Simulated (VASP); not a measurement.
# B8N7 (a cell with a defect) in VASP: relaxation of the atoms with PBE

Aim: the relaxation of the atoms of B8N7 (a cell with a defect) with PBE.

All numbers are computed with VASP 6.6.1; they aren't measurements. Logs are shortened: lines on timing, memory, paths and dates and some standing lists are left out, and cuts for length are marked.

### 1 The cell of the first run

The cell holds a defect, 15 atoms: a = 4.937 Å, b = 4.937 Å, c = 5.109 Å, α = 104.99°, β = 104.99°, γ = 117.68°.

### 2 Relaxation of the atoms, PBE (atoms taken out)

The input, INCAR:

```
  PREC = Accurate
  ENCUT = 520
  EDIFF = 1E-7
  ISMEAR = 0
  SIGMA = 0.05
  LREAL = False
  LASPH = True
  NELM = 120
  ALGO = Normal
  ISIF = 2
  LWAVE = False
  LCHARG = False
  GGA = PE
  IBRION = 2
  NSW = 80
  EDIFFG = -0.02
  NELECT = 56.0
  GGA_COMPAT = False
  NELMIN = 4
  KPAR = 4
```

The input, KPOINTS:

```
Automatic mesh
0
Gamma
  6 6 6
```

The input, POSCAR:

```
B8N7
1.0
   -1.2772900481      2.2123312592     -4.2245145362
   -1.2772900481      2.2123312592      4.2245145362
    5.1091601921      0.0000000001      0.0000000000
B N
8 7
Direct
    0.6667637393      0.6665695940      0.3333333333
    0.1667637393      0.1665695940      0.3333333333
    0.6667637393      0.6665695940      0.8333333333
    0.1667637393      0.1665695940      0.8333333333
    0.0834304060      0.5832362607      0.1666666667
    0.5834304060      0.0832362607      0.1666666667
    0.0834304060      0.5832362607      0.6666666667
    0.5834304060      0.0832362607      0.6666666667
    0.1040695940      0.7292637393      0.3333333333
    0.8540695940      0.4792637393      0.8333333333
    0.3540695940      0.9792637393      0.8333333333
    0.2707362607      0.3959304060      0.1666666667
    0.7707362607      0.8959304060      0.1666666667
    0.2707362607      0.3959304060      0.6666666667
    0.7707362607      0.8959304060      0.6666666667
```

Potentials or basis: VASP PAW PBE potentials, release 64 (B, N).

Command:

```
$ cat potpaw_PBE.64/B/POTCAR potpaw_PBE.64/N/POTCAR > POTCAR
$ mpirun -np 4 vasp_std > vasp.out
```

OUTCAR:

```text
PREC = Accurate
   ENCUT = 520
   EDIFF = 1E-7
   ISMEAR = 0
   LREAL = False
   LASPH = True
   NELM = 120
   ISIF = 2
   GGA = PE
   IBRION = 2
   NSW = 80
   EDIFFG = -0.02
   NELECT = 56.0
   NELMIN = 4

 ion  position               nearest neighbor table
   1  0.667  0.667  0.333-  13 1.57  12 1.57  15 1.57
   2  0.167  0.167  0.333-  12 1.57  13 1.57  14 1.57
   3  0.667  0.667  0.833-  15 1.57  14 1.57  13 1.57  10 1.58
   4  0.167  0.167  0.833-  14 1.57  15 1.57  12 1.57  11 1.58
   5  0.083  0.583  0.167-   9 0.91  10 1.57  12 1.58
   6  0.583  0.083  0.167-  11 1.57  13 1.58
   7  0.083  0.583  0.667-  10 1.57  11 1.57  14 1.58
   8  0.583  0.083  0.667-  11 1.57  10 1.57  15 1.58
   9  0.104  0.729  0.333-   5 0.91
  10  0.854  0.479  0.833-   7 1.57   8 1.57   5 1.57   3 1.58
  11  0.354  0.979  0.833-   8 1.57   7 1.57   6 1.57   4 1.58
  12  0.271  0.396  0.167-   2 1.57   1 1.57   4 1.57   5 1.58
  13  0.771  0.896  0.167-   1 1.57   2 1.57   3 1.57   6 1.58
  14  0.271  0.396  0.667-   4 1.57   3 1.57   2 1.57   7 1.58
  15  0.771  0.896  0.667-   3 1.57   4 1.57   1 1.57   8 1.58

 -----------------------------------------------------------------------------
|                                                                             |
|           W    W    AA    RRRRR   N    N  II  N    N   GGGG   !!!           |
|           W    W   A  A   R    R  NN   N  II  NN   N  G    G  !!!           |
|           W    W  A    A  R    R  N N  N  II  N N  N  G       !!!           |
|           W WW W  AAAAAA  RRRRR   N  N N  II  N  N N  G  GGG   !            |
|           WW  WW  A    A  R   R   N   NN  II  N   NN  G    G                |
|           W    W  A    A  R    R  N    N  II  N    N   GGGG   !!!           |
|                                                                             |
|     The distance between some ions is very small. Please check the          |
|     nearest-neighbor list in the OUTCAR file.                               |
|     I HOPE YOU KNOW WHAT YOU ARE DOING!                                     |
|                                                                             |
 -----------------------------------------------------------------------------

  LATTYP: Found a face centered orthorhombic cell.
 ALAT       =     5.1091601922
 B/A-ratio  =     1.6537021261
 C/A-ratio  =     1.7320508075

  Lattice vectors:

 A1 = (   3.8318701440,   2.2123312593,   4.2245145362)
 A2 = (   2.5545800959,   4.4246625185,   0.0000000000)
 A3 = (  -1.2772900481,   2.2123312592,   4.2245145362)

Analysis of symmetry for initial positions (statically):
=====================================================================
 Subroutine PRICEL returns:
 Original cell was already a primitive cell.

 Routine SETGRP: Setting up the symmetry group for a
 face centered orthorhombic supercell.

 Subroutine GETGRP returns: Found  2 space group operations
 (whereof  1 operations were pure point group operations)
 out of a pool of  8 trial point group operations.

The static configuration has the point symmetry C_1 .
 The point group associated with its full space group is C_1h.

Analysis of symmetry for dynamics (positions and initial velocities):
=====================================================================
 Subroutine PRICEL returns:
 Original cell was already a primitive cell.

 Routine SETGRP: Setting up the symmetry group for a
 face centered orthorhombic supercell.

 Subroutine GETGRP returns: Found  2 space group operations
 (whereof  1 operations were pure point group operations)
 out of a pool of  8 trial point group operations.

The dynamic configuration has the point symmetry C_1 .
 The point group associated with its full space group is C_1h.

 Subroutine INISYM returns: Found  2 space group operations
 (whereof  1 operations are pure point group operations),
 and found     1 'primitive' translations

----------------------------------------------------------------------------------------

                                     Primitive cell

  volume of cell :      95.5007

  direct lattice vectors                    reciprocal lattice vectors
    -1.277290048  2.212331259 -4.224514536    -0.000000000  0.226005937 -0.118356795
    -1.277290048  2.212331259  4.224514536    -0.000000000  0.226005937  0.118356795
     5.109160192  0.000000000  0.000000000     0.195726883  0.113002969  0.000000000

  length of vectors
     4.936841352  4.936841352  5.109160192     0.255121568  0.255121568  0.226005937

  position of ions in fractional coordinates (direct lattice)
     0.666763739  0.666569594  0.333333333
     0.166763739  0.166569594  0.333333333
     0.666763739  0.666569594  0.833333333
     0.166763739  0.166569594  0.833333333
     0.083430406  0.583236261  0.166666667
     0.583430406  0.083236261  0.166666667
     0.083430406  0.583236261  0.666666667
     0.583430406  0.083236261  0.666666667
     0.104069594  0.729263739  0.333333333
     0.854069594  0.479263739  0.833333333
     0.354069594  0.979263739  0.833333333
     0.270736261  0.395930406  0.166666667
     0.770736261  0.895930406  0.166666667
     0.270736261  0.395930406  0.666666667
     0.770736261  0.895930406  0.666666667

  ion indices of the primitive-cell ions
   primitive index   ion index
                 1           1
                 2           2
                 3           3
                 4           4
                 5           5
                 6           6
                 7           7
                 8           8
                 9           9
                10          10
                11          11
                12          12
                13          13
                14          14
                15          15

----------------------------------------------------------------------------------------

 KPOINTS: Automatic mesh

Automatic generation of k-mesh.
 Grid dimensions read from file:
 generate k-points for:    6    6    6

 Generating k-lattice:

  Cartesian coordinates                     Fractional coordinates (reciprocal lattice)
    -0.000000000  0.037667656 -0.019726132     0.166666667 -0.000000000  0.000000000
    -0.000000000  0.037667656  0.019726132    -0.000000000  0.166666667  0.000000000
     0.032621147  0.018833828  0.000000000     0.000000000  0.000000000  0.166666667

  Length of vectors
     0.042520261  0.042520261  0.037667656

  Shift w.r.t. Gamma in fractional coordinates (k-lattice)
     0.000000000  0.000000000  0.000000000

 Subroutine IBZKPT returns following result:
 ===========================================

 Found     68 irreducible k-points:

 Following reciprocal coordinates:
            Coordinates               Weight
  0.000000  0.000000  0.000000      1.000000
  0.166667  0.000000  0.000000      4.000000
 -0.000000 -0.166667  0.000000      4.000000
  0.333333  0.000000  0.000000      4.000000
 -0.000000 -0.333333 -0.000000      4.000000
  0.500000  0.000000  0.000000      2.000000
[... 16 lines left out ...]
 -0.000000 -0.166667 -0.166667      4.000000
  0.333333  0.000000  0.166667      4.000000
 [... further k-points ...]
   k-points           NKPTS =     68   k-points in BZ     NKDIM =     68   number of bands    NBANDS=     36
   number of dos      NEDOS =    301   number of ions     NIONS =     15
   total plane-waves  NPLWV =  64000
   dimension x,y,z NGX =    40 NGY =   40 NGZ =   40
   dimension x,y,z NGXF=    80 NGYF=   80 NGZF=   80
   ions per type =               8   7
   NGX,Y,Z   is equivalent  to a cutoff of  13.47, 13.47, 13.02 a.u.
   NGXF,Y,Z  is equivalent  to a cutoff of  26.94, 26.94, 26.03 a.u.
 SYSTEM =  unknown system
   PREC   = accura    normal or accurate (medium, high low for compatibility)
   ISTART =      0    job   : 0-new  1-cont  2-samecut
   ICHARG =      2    charge: 1-file 2-atom 10-const
   ISPIN  =      1    spin polarized calculation?
   LNONCOLLINEAR =      F non collinear calculations
   LSORBIT =      F    spin-orbit coupling
   LASPH  =      T    aspherical Exc in radial PAW
   ENCUT  =  520.0 eV  38.22 Ry    6.18 a.u.   9.18  9.18  9.50*2*pi/ulx,y,z
   NELM   =    120;   NELMIN=  4; NELMDL= -5     # of ELM steps
   EDIFF  = 0.1E-06   stopping-criterion for ELM
   LREAL  =      F    real-space projection
   EDIFFG = -.2E-01   stopping-criterion for IOM
   NSW    =     80    number of steps for IOM
   IBRION =      2    ionic relax: 0-MD 1-quasi-New 2-CG
   NFREE  =      1    steps in history (QN), initial steepest desc. (CG)
   ISIF   =      2    stress and relaxation
   ISYM   =      2    0-nonsym 1-usesym 2-fastsym
   POTIM  = 0.5000    time-step for ionic-motion
   TEBEG  =    0.0;   TEEND  =   0.0 temperature during run
   PSTRESS=    0.0 pullay stress
   NELECT =      56.0000    total number of electrons
   NUPDOWN=      -1.0000    fix difference up-down
   EMIN   =  10.00;   EMAX   =-10.00  energy-range for DOS
   EFERMI =   0.00;   METHOD = LEGACY
   ISMEAR =     0;   SIGMA  =   0.05  broadening in eV -4-tet -1-fermi 0-gaus
   EFERMI_NEDOS =   21; number of points for ismear=-14 and -15
   IALGO  =     38    algorithm
   IMIX   =      4    mixing-type and parameters
     AMIX     =   0.40;   BMIX     =  1.00
     AMIX_MAG =   1.60;   BMIX_MAG =  1.00
  volume/ion in A,a.u.               =       6.37        42.96
  Fermi-wavevector in a.u.,A,eV,Ry     =   1.370257  2.589410 25.546355  1.877604
  Thomas-Fermi vector in A             =   2.496059
   LORBIT       =      0    0 simple, 1 ext, 2 COOP (PROOUT), +10 PAW based schemes
   GGA     = PE    functional components
   LHFCALC =     F    Hartree Fock is set to
   AEXX    =    0.0000 exact exchange contribution
   IVDW    =     0    specifies the selected vdW correction
   LEPSILON=     F    determine dielectric tensor
   LRPA    =     F    only Hartree local field effects (RPA)
 conjugate gradient relaxation of ions
 non-spin polarized calculation
 Gauss-broadening in eV      SIGMA  =   0.05
  energy-cutoff  :      520.00
  volume of cell :       95.50
 maximum number of plane-waves:      2616
 NGX is ok and might be reduce to    40

--------------------------------------- Ionic step        1  -------------------------------------------

 number of electron      56.0000003 magnetization

 Free energy of the ion-electron system (eV)
  ---------------------------------------------------
  ext. energy  EPLUGINS =         0.00000000
  ---------------------------------------------------
  free energy    TOTEN  =      -126.21111544 eV

  energy without entropy =     -126.20879746  energy(sigma->0) =     -126.20995645

------------------------ aborting loop because EDIFF is reached ----------------------------------------

  FORCE on cell =-STRESS in cart. coord.  units (eV):
  Direction    XX          YY          ZZ          XY          YZ          ZX
  --------------------------------------------------------------------------------------
  -------------------------------------------------------------------------------------
  Total        9.3840309    -21.0537899     -7.3764065     26.3599261     19.7668545     34.2372296
  in kB      157.4321887   -353.2111360   -123.7510641    442.2300915    331.6207284    574.3845071
  external PRESSURE =    -106.5100038 kB  Pullay stress =       0.0000000 kB
[... 128 lines left out ...]
  FREE ENERGIE OF THE ION-ELECTRON SYSTEM (eV)
  ---------------------------------------------------
  free  energy   TOTEN  =       -27.7083452745 eV

  energy  without entropy=      -27.7020644416  energy(sigma->0) =      -27.70520486

[... ionic steps 4 to 72 ...]

--------------------------------------- Ionic step       73  -------------------------------------------

 number of electron      56.0000002 magnetization

------------------------ aborting loop because EDIFF is reached ----------------------------------------
[... 93 lines left out ...]
--------------------------------------- Ionic step       75  -------------------------------------------

 number of electron      56.0000002 magnetization

 Free energy of the ion-electron system (eV)
  ---------------------------------------------------
  ext. energy  EPLUGINS =         0.00000000
  ---------------------------------------------------
  free energy    TOTEN  =      -142.95056349 eV

  energy without entropy =     -142.95056349  energy(sigma->0) =     -142.95056349

 E-fermi :   6.9049     XC(G=0): -12.0392

 val. band max:        6.6564946672   @ k =   0.0000   0.0000   0.0000
 cond. band min:       7.5732240557   @ k =  -0.1667   0.1667   0.5000
 fundamental gap:      0.9167293885
 Fermi energy:         6.9048769486

 k-point     1 :       0.0000    0.0000    0.0000
  band No.  band energies     occupation
      1     -13.3017      2.00000
      2     -10.5025      2.00000
      3      -9.6425      2.00000
      4      -9.2002      2.00000
      5      -8.7481      2.00000
      6      -8.4250      2.00000
[... 925 lines left out ...]
     35      14.6360      0.00000
     36      15.2024      0.00000

 [... further k-points ...]

------------------------ aborting loop because EDIFF is reached ----------------------------------------

  FORCE on cell =-STRESS in cart. coord.  units (eV):
  Direction    XX          YY          ZZ          XY          YZ          ZX
  --------------------------------------------------------------------------------------
  -------------------------------------------------------------------------------------
  Total      -26.7709433    -34.3522442    -16.9551158      6.5655991      2.5748068      4.4597117
  in kB     -449.1255659   -576.3140625   -284.4492952    110.1484691     43.1965184     74.8188258
  external PRESSURE =    -436.6296412 kB  Pullay stress =       0.0000000 kB
[... 30 lines left out ...]
  FREE ENERGIE OF THE ION-ELECTRON SYSTEM (eV)
  ---------------------------------------------------
  free  energy   TOTEN  =      -142.9505634870 eV

  energy  without entropy=     -142.9505634870  energy(sigma->0) =     -142.95056349

 reached required accuracy - stopping structural energy minimisation
```

Run time: 62 min. Hardware: 4 MPI ranks of AMD EPYC 7R13 (Zen 3), shared host; peak memory 0.33 GiB.

What came out:

* Free energy: -142.9506 eV
* Largest force after relaxing: 0.017 eV/Å

Forces in eV/Å, atoms in the order of the input:
```
B    0.000 -0.006  0.000
B   -0.005  0.003  0.000
B   -0.008 -0.004 -0.005
B    0.005  0.003  0.005
B    0.002  0.001  0.004
B   -0.001  0.000  0.014
B   -0.013 -0.004 -0.006
B   -0.010 -0.009 -0.006
N    0.010  0.006  0.004
N   -0.005 -0.003 -0.007
N    0.003  0.002  0.016
N    0.004  0.002  0.004
N    0.008  0.005 -0.010
N    0.007 -0.004 -0.007
N    0.001  0.008 -0.007
```

Final structure:
```
B N
1.0
    -1.27729    2.21233   -4.22451
    -1.27729    2.21233    4.22451
     5.10916    0.00000    0.00000
B N
8 7
Direct
  0.65961 0.70182 0.34607
  0.14425 0.18646 0.34607
  0.66282 0.65041 0.81323
  0.16482 0.17214 0.83696
  0.07584 0.54241 0.11826
  0.58317 0.03397 0.11714
  0.11399 0.60804 0.66844
  0.56040 0.05446 0.66844
  0.13574 0.76307 0.39881
  0.83496 0.45751 0.79247
  0.36792 0.01433 0.88225
  0.28135 0.38766 0.16901
  0.76850 0.89988 0.16838
  0.27342 0.40141 0.67057
  0.76916 0.89716 0.67057
```

Caveat: the cell carries a net charge on a neutralising background, which shifts energy and pressure; the cell differs from its parent crystal (atoms taken out); the cell is charged against a uniform background, so pressure and absolute levels hang on convention.
